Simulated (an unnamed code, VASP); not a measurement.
HfN in VASP and in the unnamed code

The input INCAR:

```
SYSTEM = HfN
  PREC = Accurate
  ENCUT = 600
  EDIFF = 1E-7
  ISMEAR = 0
  SIGMA = 0.1
  LREAL = .False.
  LASPH = .True.
  NELM = 120
  ALGO = Normal
  ISIF = 3
  LWAVE = .False.
  LCHARG = .False.
  GGA = PE
  IBRION = 2
  NSW = 100
  EDIFFG = -0.005
  GGA_COMPAT = .False.
  NELMIN = 4
```

KPOINTS

```
regular mesh
0
Gamma
  12 12 6
  0 0 0
```

File POSCAR:

```
HfN
1.0
    3.1904660000      0.0000000000      0.0000000000
   -1.5952330000      2.7630240000      0.0000000000
    0.0000000000      0.0000000000      7.8150130000
Hf N
3 3
Direct
    0.0000000000      0.0000000000      0.0000000000
    0.3333333300      0.6666666700      0.3333333300
    0.6666666700      0.3333333300      0.6666666700
    0.6666666700      0.3333333300      0.1666666700
    0.0000000000      0.0000000000      0.5000000000
    0.3333333300      0.6666666700      0.8333333300
```

Input for the unnamed code:

```yaml
crystal:
  lattice:
    - [3.190466, 0.0, 0.0]
    - [-1.595233, 2.763024, 0.0]
    - [0.0, 0.0, 7.815013]
  atoms:
    - { symbol: Hf, position: [0.0, 0.0, 0.0] }
    - { symbol: "N", position: [0.66666667, 0.33333333, 0.16666667] }
    - { symbol: Hf, position: [0.33333333, 0.66666667, 0.33333333] }
    - { symbol: "N", position: [0.0, 0.0, 0.5] }
    - { symbol: Hf, position: [0.66666667, 0.33333333, 0.66666667] }
    - { symbol: "N", position: [0.33333333, 0.66666667, 0.83333333] }
basis:
  ecutwfc: 420
kpoints:
  mp_grid: { grid: [12, 12, 6] }
hamiltonian:
  xc: pbe
scf:
  occupations: { method: gaussian, width: 0.1 }
output:
  forces: true
  stress: true
  eigenvalues: true
relax:
  adjacent_minimum: "off"
  f_tol: 0.005
  max_steps: 80
  cell: { stress_tol: 0.05 }
```

Alike in both runs: task relaxation of cell and atoms; functional PBE; k mesh 12 × 12 × 6; occupations gaussian, width 0.1 eV; no spin polarisation.

|  | VASP | unnamed code |
| --- | --- | --- |
| version | VASP 6.6.1 | unnamed code |
| potentials or method | VASP PAW PBE potentials, release 64 (Hf_pv, N) | scalar-relativistic, plane waves, PAW |
| plane-wave cutoff (eV) | 600 | 420 |
| valence electrons in the cell | 45 | 93 |

|  | VASP | unnamed code | unnamed code less VASP |
| --- | --- | --- | --- |
| gap on the k mesh at the Fermi level, each at its own relaxed structure (eV) | none | none | - |
| relaxed volume (Å³/atom) | 11.65 | 11.76 | +0.106 |

A gap of «none» marks a metal or a gap that the smearing closes. VASP's potentials hold 45 valence electrons a cell and the unnamed code's 93, so a difference there can come from the potentials and not from the codes.

Spin-orbit coupling is off throughout.

How long it took:

|  | VASP | unnamed code |
| --- | --- | --- |
| wall time | not given | 167 s |
| run on | 1 core | 1 thread |
| processor | Intel Xeon 6975P-C (Granite Rapids) | Arm Neoverse V1 |
| launch command | `mpirun -np 1 vasp_std > vasp.out` | `dft run input.yaml --threads 1 --pin off --max-ram 2560MiB --backend cpu --events-out ev --progress --plain --runs-dir out` |

Each time is that of a single run on a host shared with other jobs, which can slow it. The unnamed code's time covers its whole relaxation, of 7 steps. The unnamed code was a development build.
